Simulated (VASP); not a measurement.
Here is a VASP 6.6.1 calculation.

The input INCAR:

```
PREC = Accurate
ENCUT = 520
EDIFF = 1E-6
ISMEAR = -1
SIGMA = 0.1
LREAL = F
LASPH = T
NELM = 100
ALGO = Normal
ISIF = 2
LWAVE = F
LCHARG = F
GGA = RP
NBANDS = 10
```

KPOINTS

```
Automatic mesh
0
Gamma
  18 18 18
```

The input POSCAR:

```
Co
1.0
   -1.4306122386      1.4306122386      1.4306122386
    1.4306122386     -1.4306122386      1.4306122386
    1.4306122386      1.4306122386     -1.4306122386
Co
1
Direct
    0.0000000000      0.0000000000      0.0000000000
```

Potentials or basis: VASP PAW PBE potentials, release 64 (Co).

Command:

```sh
$ cat potpaw_PBE.64/Co/POTCAR > POTCAR
$ mpirun -np 1 vasp_std > vasp.out
```

Task: Predict the pressure.

Result: -14.0 GPa.

Caveat: the PAW data sets were made with another functional, which shifts forces and pressure a little; the run has no spin polarisation. Spin polarisation is off, so any magnetic state and its effect on volume and gap are missing.

The RPBE single point behind this needed 19 s on one MPI rank of Intel Xeon Platinum 8259CL (Skylake/Cascade Lake). The host was shared, so the time is rough.
